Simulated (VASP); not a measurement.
# Rh (I4_1/amd) in VASP: relaxation of cell and atoms with r2SCAN

Aim: the relaxation of cell and atoms of Rh with r2SCAN.

All numbers are computed with VASP 6.6.1; they aren't measurements. Logs are shortened: lines on timing, memory, paths and dates and some standing lists are left out, and cuts for length are marked.

### 1 The cell of the first run

Symmetry: I4_1/amd, No. 141, tetragonal system. The conventional cell has a = 4.729 Å, b = 4.729 Å, c = 2.582 Å, α = 90.00°, β = 90.00°, γ = 90.00°. Within 3.2 Å of Rh (site symmetry -4m2) lie 10 Rh at 2.45 to 3.06 Å.

### 2 Relaxation of cell and atoms, r2SCAN

Input file POSCAR:

```
Rh
1.0
   -2.3646850272      2.3646850272      1.2911180249
    2.3646850272     -2.3646850272      1.2911180249
    2.3646850272      2.3646850272     -1.2911180249
Rh
2
Direct
    0.0000000000      0.0000000000      0.0000000000
    0.7500000000      0.2500000000      0.5000000000
```

Input file INCAR.step1:

```
SYSTEM = Rh
ALGO = Normal
EDIFF = 1E-4
ENCUT = 600
GGA = PE
ISMEAR = -1
ISYM = 0
KPAR = 4
LASPH = .TRUE.
LCHARG = .FALSE.
LREAL = .FALSE.
LWAVE = .TRUE.
NELM = 100
PREC = Accurate
SIGMA = 0.1
```

Input file INCAR.step2:

```
SYSTEM = Rh
ALGO = Normal
EDIFF = 1E-6
EDIFFG = -0.01
ENCUT = 600
IBRION = 2
ISIF = 3
ISMEAR = -1
ISTART = 1
ISYM = 0
KPAR = 4
LASPH = .TRUE.
LCHARG = .FALSE.
LMIXTAU = .TRUE.
LREAL = .FALSE.
LWAVE = .FALSE.
METAGGA = R2SCAN
NELM = 100
NSW = 80
PREC = Accurate
SIGMA = 0.1
```

Input file KPOINTS:

```
k-points
0
G
  14 14 9
  0 0 0
```

Potentials or basis: VASP PAW PBE potentials, release 64 (Rh_pv).

On the command line:

```bash
cat potpaw_PBE.64/Rh_pv/POTCAR > POTCAR
cp INCAR.step1 INCAR
mpirun -np 4 vasp_std > vasp.out
cp INCAR.step2 INCAR
mpirun -np 4 vasp_std > vasp.out
```

OUTCAR:

```text
SYSTEM = Rh
   EDIFF = 1E-6
   EDIFFG = -0.01
   ENCUT = 600
   IBRION = 2
   ISIF = 3
   ISMEAR = -1
   ISTART = 1
   ISYM = 0
   LASPH = .TRUE.
   LREAL = .FALSE.
   METAGGA = R2SCAN
   NELM = 100
   NSW = 80
   PREC = Accurate

 ion  position               nearest neighbor table
   1  0.000  0.000  0.000-   2 2.45   2 2.45   2 2.45   2 2.45   2 3.06   2 3.06   2 3.06   2 3.06

   2  0.750  0.250  0.500-   1 2.45   1 2.45   1 2.45   1 2.45   1 3.06   1 3.06   1 3.06   1 3.06

IMPORTANT INFORMATION: All symmetrisations will be switched off!
NOSYMM: (Re-)initialisation of all symmetry stuff for point group C_1.

----------------------------------------------------------------------------------------

                                     Primitive cell

  volume of cell :      28.8784

  direct lattice vectors                    reciprocal lattice vectors
    -2.364685027  2.364685027  1.291118025     0.000000000  0.211444651  0.387261265
     2.364685027 -2.364685027  1.291118025     0.211444651  0.000000000  0.387261265
     2.364685027  2.364685027 -1.291118025     0.211444651  0.211444651  0.000000000

  length of vectors
     3.584753312  3.584753312  3.584753312     0.441225711  0.441225711  0.299027893

  position of ions in fractional coordinates (direct lattice)
     0.000000000  0.000000000  0.000000000
     0.750000000  0.250000000  0.500000000

  ion indices of the primitive-cell ions
   primitive index   ion index
                 1           1
                 2           2

----------------------------------------------------------------------------------------

 KPOINTS: k-points

Automatic generation of k-mesh.
 Grid dimensions read from file:
 generate k-points for:   14   14    9

 Generating k-lattice:

  Cartesian coordinates                     Fractional coordinates (reciprocal lattice)
     0.000000000  0.015103189  0.027661519     0.071428571  0.000000000  0.000000000
     0.015103189  0.000000000  0.027661519     0.000000000  0.071428571  0.000000000
     0.023493850  0.023493850  0.000000000     0.000000000  0.000000000  0.111111111

  Length of vectors
     0.031516122  0.031516122  0.033225321

  Shift w.r.t. Gamma in fractional coordinates (k-lattice)
     0.000000000  0.000000000  0.000000000

 -----------------------------------------------------------------------------
|                                                                             |
|           W    W    AA    RRRRR   N    N  II  N    N   GGGG   !!!           |
|           W    W   A  A   R    R  NN   N  II  NN   N  G    G  !!!           |
|           W    W  A    A  R    R  N N  N  II  N N  N  G       !!!           |
|           W WW W  AAAAAA  RRRRR   N  N N  II  N  N N  G  GGG   !            |
|           WW  WW  A    A  R   R   N   NN  II  N   NN  G    G                |
|           W    W  A    A  R    R  N    N  II  N    N   GGGG   !!!           |
|                                                                             |
|     Your reciprocal lattice and k-lattice belong to different lattice       |
|     classes:                                                                |
|                                                                             |
|        The reciprocal lattice is body-centered tetragonal,                  |
|        whereas your k-lattice is base-centered monoclinic.                  |
|                                                                             |
|     Results are often still useful ...                                      |
|                                                                             |
 -----------------------------------------------------------------------------

 WARNING: IBZKPT: internal override: KBLOWUP is changed to .FALSE.
      ... skipping the blow-up phase ...

 Subroutine IBZKPT returns following result:
 ===========================================

 Found    884 irreducible k-points:

 Following reciprocal coordinates:
            Coordinates               Weight
  0.000000  0.000000  0.000000      1.000000
  0.071429  0.000000  0.000000      2.000000
  0.142857  0.000000  0.000000      2.000000
  0.214286  0.000000  0.000000      2.000000
  0.285714  0.000000 -0.000000      2.000000
  0.357143  0.000000 -0.000000      2.000000
[... 16 lines left out ...]
  0.000000  0.142857  0.000000      2.000000
  0.071429  0.142857  0.000000      2.000000
 [... further k-points ...]
   k-points           NKPTS =    884   k-points in BZ     NKDIM =    884   number of bands    NBANDS=     19
   number of dos      NEDOS =    301   number of ions     NIONS =      2
   total plane-waves  NPLWV =  27000
   dimension x,y,z NGX =    30 NGY =   30 NGZ =   30
   dimension x,y,z NGXF=    60 NGYF=   60 NGZF=   60
   ions per type =               2
   NGX,Y,Z   is equivalent  to a cutoff of  13.91, 13.91, 13.91 a.u.
   NGXF,Y,Z  is equivalent  to a cutoff of  27.83, 27.83, 27.83 a.u.
 SYSTEM =  Rh
   PREC   = accura    normal or accurate (medium, high low for compatibility)
   ISTART =      1    job   : 0-new  1-cont  2-samecut
   ICHARG =      0    charge: 1-file 2-atom 10-const
   ISPIN  =      1    spin polarized calculation?
   LNONCOLLINEAR =      F non collinear calculations
   LSORBIT =      F    spin-orbit coupling
   LASPH  =      T    aspherical Exc in radial PAW
   ENCUT  =  600.0 eV  44.10 Ry    6.64 a.u.   7.16  7.16  7.16*2*pi/ulx,y,z
   NELM   =    100;   NELMIN=  2; NELMDL=  0     # of ELM steps
   EDIFF  = 0.1E-05   stopping-criterion for ELM
   LREAL  =      F    real-space projection
   EDIFFG = -.1E-01   stopping-criterion for IOM
   NSW    =     80    number of steps for IOM
   IBRION =      2    ionic relax: 0-MD 1-quasi-New 2-CG
   NFREE  =      1    steps in history (QN), initial steepest desc. (CG)
   ISIF   =      3    stress and relaxation
   ISYM   =      0    0-nonsym 1-usesym 2-fastsym
   POTIM  = 0.5000    time-step for ionic-motion
   TEBEG  =    0.0;   TEEND  =   0.0 temperature during run
   PSTRESS=    0.0 pullay stress
   NELECT =      30.0000    total number of electrons
   NUPDOWN=      -1.0000    fix difference up-down
   EMIN   =  10.00;   EMAX   =-10.00  energy-range for DOS
   EFERMI =   0.00;   METHOD = LEGACY
   ISMEAR =    -1;   SIGMA  =   0.10  broadening in eV -4-tet -1-fermi 0-gaus
   EFERMI_NEDOS =   21; number of points for ismear=-14 and -15
   IALGO  =     38    algorithm
   IMIX   =      4    mixing-type and parameters
     AMIX     =   0.40;   BMIX     =  1.00
     AMIX_MAG =   1.60;   BMIX_MAG =  1.00
  volume/ion in A,a.u.               =      14.44        97.44
  Fermi-wavevector in a.u.,A,eV,Ry     =   1.658025  3.133213 37.403053  2.749047
  Thomas-Fermi vector in A             =   2.745677
   LORBIT       =      0    0 simple, 1 ext, 2 COOP (PROOUT), +10 PAW based schemes
   METAGGA = R2SCAN    functional components
   LHFCALC =     F    Hartree Fock is set to
   AEXX    =    0.0000 exact exchange contribution
   IVDW    =     0    specifies the selected vdW correction
   LEPSILON=     F    determine dielectric tensor
   LRPA    =     F    only Hartree local field effects (RPA)
 conjugate gradient relaxation of ions
 non-spin polarized calculation
  energy-cutoff  :      600.00
  volume of cell :       28.88
 maximum number of plane-waves:       978
 NGX is ok and might be reduce to    30

--------------------------------------- Ionic step        1  -------------------------------------------

 number of electron      29.9999997 magnetization

 Free energy of the ion-electron system (eV)
  ---------------------------------------------------
  ext. energy  EPLUGINS =         0.00000000
  ---------------------------------------------------
  free energy    TOTEN  =       -47.12693355 eV

  energy without entropy =      -47.03801453  energy(sigma->0) =      -47.08247404

------------------------ aborting loop because EDIFF is reached ----------------------------------------

  FORCE on cell =-STRESS in cart. coord.  units (eV):
  Direction    XX          YY          ZZ          XY          YZ          ZX
  --------------------------------------------------------------------------------------
  -------------------------------------------------------------------------------------
  Total        1.9077331      1.9077334      4.1092630      0.0028303      0.0008424      0.0008422
  in kB      105.8414190    105.8414373    227.9827491      0.1570235      0.0467358      0.0467272
  external PRESSURE =     146.5552018 kB  Pullay stress =       0.0000000 kB
[... 201 lines left out ...]
  energy  without entropy=      -47.1370919617  energy(sigma->0) =      -47.18309862

--------------------------------------- Ionic step        7  -------------------------------------------

 number of electron      29.9999995 magnetization

 E-fermi :  10.0134     XC(G=0): -14.2171

 val. band max:       10.0100267909   @ k =   0.1429   0.2857   0.2222
 cond. band min:      10.0141578535   @ k =  -0.4286   0.4286   0.3333
 fundamental gap:      0.0041310626
 Fermi energy:        10.0134115515

 k-point     1 :       0.0000    0.0000    0.0000
  band No.  band energies     occupation
      1     -38.2464      2.00000
      2     -38.2461      2.00000
      3     -37.5474      2.00000
      4     -37.5292      2.00000
      5     -37.4658      2.00000
      6     -37.4658      2.00000
[... 11 lines left out ...]
     18      17.3560      0.00000
     19      17.3605      0.00000
[... 575 lines left out ...]
  energy  without entropy=      -47.1367569556  energy(sigma->0) =      -47.18292523

--------------------------------------- Ionic step        9  -------------------------------------------

 number of electron      29.9999995 magnetization

 Free energy of the ion-electron system (eV)
  ---------------------------------------------------
  ext. energy  EPLUGINS =         0.00000000
  ---------------------------------------------------
  free energy    TOTEN  =       -47.22914357 eV

  energy without entropy =      -47.13693981  energy(sigma->0) =      -47.18304169

 E-fermi :   9.9915     XC(G=0): -14.2073

 val. band max:        9.9883425341   @ k =   0.1429   0.2857   0.2222
 cond. band min:       9.9930219138   @ k =   0.2143   0.4286   0.0000
 fundamental gap:      0.0046793797
 Fermi energy:         9.9914684027

 k-point     1 :       0.0000    0.0000    0.0000
  band No.  band energies     occupation
      1     -38.2645      2.00000
      2     -38.2641      2.00000
      3     -37.5682      2.00000
      4     -37.5500      2.00000
      5     -37.4864      2.00000
      6     -37.4864      2.00000
[... 11 lines left out ...]
     18      17.3331      0.00000
     19      17.3390      0.00000
[... 535 lines left out ...]
  FREE ENERGIE OF THE ION-ELECTRON SYSTEM (eV)
  ---------------------------------------------------
  free  energy   TOTEN  =       -47.2291435653 eV

  energy  without entropy=      -47.1369398149  energy(sigma->0) =      -47.18304169

 reached required accuracy - stopping structural energy minimisation
```

Run time: 38 min. Hardware: 4 MPI ranks of Intel Xeon 6975P-C (Granite Rapids), shared host; peak memory 0.57 GiB.

What came out:

```
Free energy                           : -47.2291 eV
Relaxed volume                        : 15.31 Å³/atom
Relaxed cell                          : a = 3.625 Å, b = 3.625 Å, c = 3.626 Å, α = 98.01°, β = 98.01°, γ = 136.16°
Space group after relaxing (to 0.1 Å) : I4_1/amd (No. 141)
Energy gained by relaxing             : 51.1 meV/atom
Ionic steps                           : 9
Pressure after relaxing               : 0.0 GPa
Band gap on the k mesh                : zero (bands 15 and 16 overlap by 2.11 eV)
```

The path:
```csv
step,energy change (eV),largest force (eV/Å),pressure (GPa),volume (Å³)
1,0.0000,0.0009,14.66,28.88
2,0.1889,0.0004,-20.08,34.73
3,-0.0914,0.0001,-1.81,30.83
4,-0.0916,0.0002,-1.26,30.75
5,-0.1018,0.0004,0.65,30.55
6,-0.1022,0.0003,0.31,30.58
7,-0.1022,0.0003,0.26,30.59
8,-0.1022,0.0001,-0.35,30.67
9,-0.1022,0.0001,0.00,30.63
```

Final structure:
```xyz
2
Lattice="-2.3782 2.3783 1.3535 2.3783 -2.3782 1.3535 2.3787 2.3787 -1.3533" Properties=species:S:1:pos:R:3 pbc="T T T"
Rh    2.3783   -2.3782    1.3535
Rh    0.0003    2.3785    0.6768
```

Levels at points of the mesh, in eV from the Fermi level:
| k point | band 11 | band 12 | band 13 | band 14 | band 15 | band 16 | band 17 | band 18 | band 19 |
| --- | --- | --- | --- | --- | --- | --- | --- | --- | --- |
| (0.00, 0.00, 0.00) | -3.60 | -1.13 | -1.13 | -1.04 | -1.04 | 0.96 | 2.09 | 7.34 | 7.35 |
| (0.50, 0.00, 0.00) | -2.41 | -1.95 | -0.75 | -0.63 | 0.48 | 0.63 | 2.83 | 6.44 | 8.56 |
| (0.00, 0.50, 0.00) | -2.41 | -1.95 | -0.75 | -0.63 | 0.48 | 0.63 | 2.83 | 6.44 | 8.56 |
| (0.50, 0.50, 0.00) | -3.21 | -3.21 | -1.20 | -1.20 | -0.01 | -0.01 | 0.61 | 0.61 | 13.98 |

Caveat: the PAW data sets were made with another functional, which shifts forces and pressure a little.
